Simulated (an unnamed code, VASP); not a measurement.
# Two plane-wave programs on SnS

The input INCAR:

```
SYSTEM = SnS
  PREC = Accurate
  ENCUT = 500
  EDIFF = 1E-7
  ISMEAR = 0
  SIGMA = 0.02
  LREAL = .FALSE.
  LASPH = .TRUE.
  NELM = 120
  ALGO = Normal
  ISIF = 3
  LWAVE = .FALSE.
  LCHARG = .FALSE.
  GGA = PE
  IVDW = 12
  IBRION = 2
  NSW = 70
  EDIFFG = -0.005
  GGA_COMPAT = .FALSE.
  NELMIN = 4
  KPAR = 4
```

The input KPOINTS:

```
Automatic mesh
0
G
  4 8 6
  0 0 0
```

Contents of POSCAR:

```
SnS
1.0
   11.4455026898      0.0000000000      0.0000000000
    0.0000000000      4.0232844605      0.0000000000
    0.0000000000      0.0000000000      4.4542025305
Sn S
4 4
Direct
    0.1215422486      0.2500000000      0.1300059288
    0.3784577514      0.7500000000      0.6300059288
    0.6215422486      0.2500000000      0.3699940712
    0.8784577514      0.7500000000      0.8699940712
    0.8498958702      0.2500000000      0.4774433434
    0.6501041298      0.7500000000      0.9774433434
    0.3498958702      0.2500000000      0.0225566566
    0.1501041298      0.7500000000      0.5225566566
```

Input for the unnamed code:

```yaml
crystal:
  lattice:
    - [11.4455026904, 0.0, 0.0]
    - [0.0, 4.0232844582, 0.0]
    - [0.0, 0.0, 4.4542025396]
  atoms:
    - { symbol: Sn, position: [0.1215422495, 0.25, 0.1300059297] }
    - { symbol: Sn, position: [0.3784577505, 0.75, 0.6300059297] }
    - { symbol: Sn, position: [0.6215422495, 0.25, 0.3699940703] }
    - { symbol: Sn, position: [0.8784577505, 0.75, 0.8699940703] }
    - { symbol: S, position: [0.8498958705, 0.25, 0.4774433418] }
    - { symbol: S, position: [0.6501041295, 0.75, 0.9774433418] }
    - { symbol: S, position: [0.3498958705, 0.25, 0.0225566582] }
    - { symbol: S, position: [0.1501041295, 0.75, 0.5225566582] }
basis:
  ecutwfc: 420
kpoints:
  mp_grid: { grid: [4, 8, 6] }
hamiltonian:
  xc: pbe
  dispersion: d3bj
scf:
  occupations: { method: gaussian, width: 0.02 }
output:
  forces: true
  stress: true
  eigenvalues: true
  write_density: true
  write_potential: true
  elf: true
  volumetric_format: npy
relax:
  adjacent_minimum: "off"
  f_tol: 0.005
  max_steps: 50
  cell: { stress_tol: 0.05 }
```

Alike in both runs: task relaxation of cell and atoms; functional PBE; dispersion D3(BJ); k mesh 4 × 8 × 6; occupations gaussian, width 0.02 eV; no spin polarisation.

```csv
,VASP,unnamed code
version,VASP 6.6.1,unnamed code
potentials or method,"VASP PAW PBE potentials, release 64 (Sn_d, S)","scalar-relativistic, plane waves, PAW"
plane-wave cutoff (eV),500,420
valence electrons in the cell,80,80
```

|  | VASP | unnamed code | unnamed code less VASP |
| --- | --- | --- | --- |
| gap on the k mesh at the Fermi level, each at its own relaxed structure (eV) | 0.81 | 0.84 | +0.038 |
| relaxed volume (Å³/atom) | 23.70 | 23.75 | +0.047 |
| relaxed length of the cell vector where the two differ most in proportion (Å) | 4.252 | 4.259 | +0.0071 |

Run times:

|  | unnamed code | VASP |
| --- | --- | --- |
| wall time | 50 s | not given |
| run on | 4 threads | 4 cores (one MPI rank each) |
| processor | Intel Xeon 6975P-C (Granite Rapids) | AMD EPYC 9R14 (Zen 4) |
| launch command | `dft run input.yaml --threads 4 --pin off --max-ram 10240MiB --backend cpu --events-out ev --progress --plain --runs-dir out` | `mpirun -np 4 vasp_std > vasp.out` |

Each time is that of a single run on a host shared with other jobs, which can slow it. The unnamed code's time covers its whole relaxation, of 8 steps. The unnamed code was a development build. These times show the scale of the cost.
